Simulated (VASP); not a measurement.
# Ag (Fm-3m) in VASP: notebook, part 2 of 2

VASP 6.6.1. The steps go on from the part before.

## 4. Single point, r2SCAN (strain +0.015 along x and y, +0.015 along z)

POSCAR

```
Ag
1.0
    0.0000000000      2.0737465000      2.0737465000
    2.0737465000      0.0000000000      2.0737465000
    2.0737465000      2.0737465000      0.0000000000
Ag
1
Direct
    0.0000000000      0.0000000000      0.0000000000
```

INCAR.step1

```
ALGO = Normal
EDIFF = 1E-4
ENCUT = 520
GGA = PE
ISMEAR = 0
LASPH = T
LCHARG = F
LREAL = F
LWAVE = T
NBANDS = 12
NELM = 60
PREC = Accurate
SIGMA = 0.15
```

INCAR.step2

```
ALGO = Normal
EDIFF = 1E-6
ENCUT = 520
ISIF = 2
ISMEAR = 0
ISTART = 1
LASPH = T
LCHARG = F
LMIXTAU = T
LREAL = F
LWAVE = F
METAGGA = R2SCAN
NBANDS = 12
NELM = 60
PREC = Accurate
SIGMA = 0.15
```

KPOINTS

```
k-points
0
Gamma
  20 20 20
```

Potentials or basis: VASP PAW PBE potentials, release 64 (Ag).

Started as:

```
$ cat potpaw_PBE.64/Ag/POTCAR > POTCAR
$ cp INCAR.step1 INCAR
$ mpirun -np 1 vasp_std > vasp.out
$ cp INCAR.step2 INCAR
$ mpirun -np 1 vasp_std > vasp.out
```

OUTCAR:

```text
EDIFF = 1E-6
   ENCUT = 520
   ISIF = 2
   ISMEAR = 0
   ISTART = 1
   LASPH = T
   LREAL = F
   METAGGA = R2SCAN
   NELM = 60
   PREC = Accurate

 ion  position               nearest neighbor table
   1  0.000  0.000  0.000-

  LATTYP: Found a face centered cubic cell.
 ALAT       =     4.1474930000

  Lattice vectors:

 A1 = (   0.0000000000,   2.0737465000,   2.0737465000)
 A2 = (   2.0737465000,   0.0000000000,   2.0737465000)
 A3 = (   2.0737465000,   2.0737465000,   0.0000000000)

Analysis of symmetry for initial positions (statically):
=====================================================================
 Subroutine PRICEL returns:
 Original cell was already a primitive cell.

 Routine SETGRP: Setting up the symmetry group for a
 face centered cubic supercell.

 Subroutine GETGRP returns: Found 48 space group operations
 (whereof 48 operations were pure point group operations)
 out of a pool of 48 trial point group operations.

The static configuration has the point symmetry O_h .

Analysis of symmetry for dynamics (positions and initial velocities):
=====================================================================
[... 169 lines left out ...]
      4       2.8455      2.00000
      5       3.8086      2.00000
      6       3.8086      2.00000
      7      24.3582      0.00000
      8      27.8035      0.00000
      9      27.8035      0.00000
     10      27.8035      0.00000
     11      32.6600      0.00000
     12      33.4238      0.00000
[... 331 lines left out ...]
 k-point    24 :      -0.3500    0.0500    0.0000
  band No.  band energies     occupation
      1       1.5272      2.00000
      2       2.8949      2.00000
      3       2.9324      2.00000
      4       4.1840      2.00000
      5       4.2357      2.00000
      6       5.5056      2.00000
      7      14.6155      0.00000
      8      23.8350      0.00000
      9      25.6063      0.00000
     10      27.1819      0.00000
     11      30.6781      0.00000
     12      31.0552      0.00000

 [... further k-points ...]

------------------------ aborting loop because EDIFF is reached ----------------------------------------

  FORCE on cell =-STRESS in cart. coord.  units (eV):
  Direction    XX          YY          ZZ          XY          YZ          ZX
  --------------------------------------------------------------------------------------
  -------------------------------------------------------------------------------------
  Total       -0.3230988     -0.3230988     -0.3230988      0.0000000     -0.0000000      0.0000000
  in kB      -29.0234429    -29.0234429    -29.0234429      0.0000000     -0.0000000      0.0000000
  external PRESSURE =     -29.0234429 kB  Pullay stress =       0.0000000 kB

 VOLUME and BASIS-vectors are now :
 -----------------------------------------------------------------------------
  energy-cutoff  :      520.00
  volume of cell :       17.84
      direct lattice vectors                 reciprocal lattice vectors
     0.000000000  2.073746500  2.073746500    -0.241109509  0.241109509  0.241109509
     2.073746500  0.000000000  2.073746500     0.241109509 -0.241109509  0.241109509
     2.073746500  2.073746500  0.000000000     0.241109509  0.241109509 -0.241109509

 POSITION                                       TOTAL-FORCE (eV/Angst)
 -----------------------------------------------------------------------------------
      0.00000      0.00000      0.00000         0.000000      0.000000      0.000000
 -----------------------------------------------------------------------------------
    total drift:                               -0.000000      0.000000     -0.000000

  FREE ENERGIE OF THE ION-ELECTRON SYSTEM (eV)
  ---------------------------------------------------
  free  energy   TOTEN  =       -21.3564718725 eV

  energy  without entropy=      -21.3542071393  energy(sigma->0) =      -21.35533951
```

OSZICAR.step1:

```text
N       E                     dE             d eps       ncg     rms          rms(c)
DAV:   1     0.518706075041E+02    0.51871E+02   -0.54525E+03  6208   0.823E+02
DAV:   2    -0.211327813616E+01   -0.53984E+02   -0.50970E+02  7156   0.191E+02
DAV:   3    -0.295972029276E+01   -0.84644E+00   -0.84572E+00  7232   0.253E+01
DAV:   4    -0.296235056360E+01   -0.26303E-02   -0.26302E-02  7116   0.149E+00
DAV:   5    -0.296237214888E+01   -0.21585E-04   -0.21586E-04  7148   0.122E-01    0.464E+00
DAV:   6    -0.273038277444E+01    0.23199E+00   -0.94136E-01  6696   0.862E+00    0.307E+00
DAV:   7    -0.272382904633E+01    0.65537E-02   -0.79333E-03  7128   0.851E-01    0.176E+00
DAV:   8    -0.272133505371E+01    0.24940E-02   -0.70790E-04  6904   0.206E-01    0.809E-02
DAV:   9    -0.272134270571E+01   -0.76520E-05   -0.82117E-06  3900   0.225E-02
   1 F= -.27213427E+01 E0= -.27201875E+01  d E =-.231034E-02
```

Run time: 2.5 min. Hardware: 1 thread of Intel Xeon Platinum 8259CL at 2.50GHz (Skylake/Cascade Lake), shared host; peak memory 0.19 GiB.

What came out:

* Free energy: -21.3565 eV
* Pressure: -2.9 GPa
* Band gap on the k mesh: zero (an odd number of electrons rules out a gap without spin polarisation)

Caveat: the cell differs from its parent crystal (strain +0.015 along x and y, +0.015 along z); the PAW data sets were made with another functional, which shifts forces and pressure a little.

## 5. The runs side by side

```tsv
cell	gap on the mesh (eV)	pressure (GPa)
a = 2.803 Å, angles 60.0°, 1 atom	none	15.0
a = 2.846 Å, angles 60.0°, 1 atom	none	7.4
a = 2.933 Å, angles 60.0°, 1 atom	none	-2.9
```

Alike in all rows: task single point; level r2SCAN; potentials or basis VASP PAW PBE potentials, release 64 (Ag); no spin polarisation; k mesh 20 × 20 × 20; cutoff (eV) 520; smearing gaussian 0.15 eV.

Caveats: the PAW data sets were made with another functional, which shifts forces and pressure a little; the cell stands under pressure (at least some runs).

Total energies depend on the potentials used, so only differences within one code and one set of settings carry meaning.
